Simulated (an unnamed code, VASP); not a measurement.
One calculation of Ge, two programs

```
Ge
1.0
     4.02269    0.00000    0.00000
    -2.01134    3.48375    0.00000
     0.00000    0.00000   18.86852
Ge
4
Cartesian
  0.0000 2.3225 5.1843
  2.0113 1.1613 4.5000
  3.3522 0.3871 10.1685
  5.3636 -0.7742 9.4843
```

Alike in both runs: task single point; functional PBE; dispersion D3(BJ); k mesh 9 × 9 × 1; occupations gaussian, width 0.1 eV; no spin polarisation.

|  | VASP | unnamed code |
| --- | --- | --- |
| version | VASP 6.6.1 | unnamed code |
| potentials or method | VASP PAW PBE potentials, release 64 (Ge_d) | scalar-relativistic, plane waves, PAW |
| plane-wave cutoff (eV) | 520 | 420 |
| valence electrons in the cell | 56 | 56 |

|  | VASP | unnamed code | unnamed code less VASP |
| --- | --- | --- | --- |
| gap on the k mesh at the Fermi level (eV) | 0.07 | 0.07 | 0.000 |
| least direct gap on the mesh (eV) | 0.07 | 0.07 | 0.000 |
| rms of the force components (eV/Å) | 0.058 | 0.058 | -0.0002 |

Atom by atom the forces differ by 0.001 eV/Å (rms over components).

How long it took:

- unnamed code: 13 s of wall time on 1 thread of an Arm Neoverse V2, started by `dft run input.yaml --threads 1 --pin off --max-ram 3072MiB --backend cpu --events-out ev --progress --plain --runs-dir out`.

Each run was timed once on a host shared with other jobs, which can slow it. A time includes anything else that the run computed. The unnamed code was a development build.
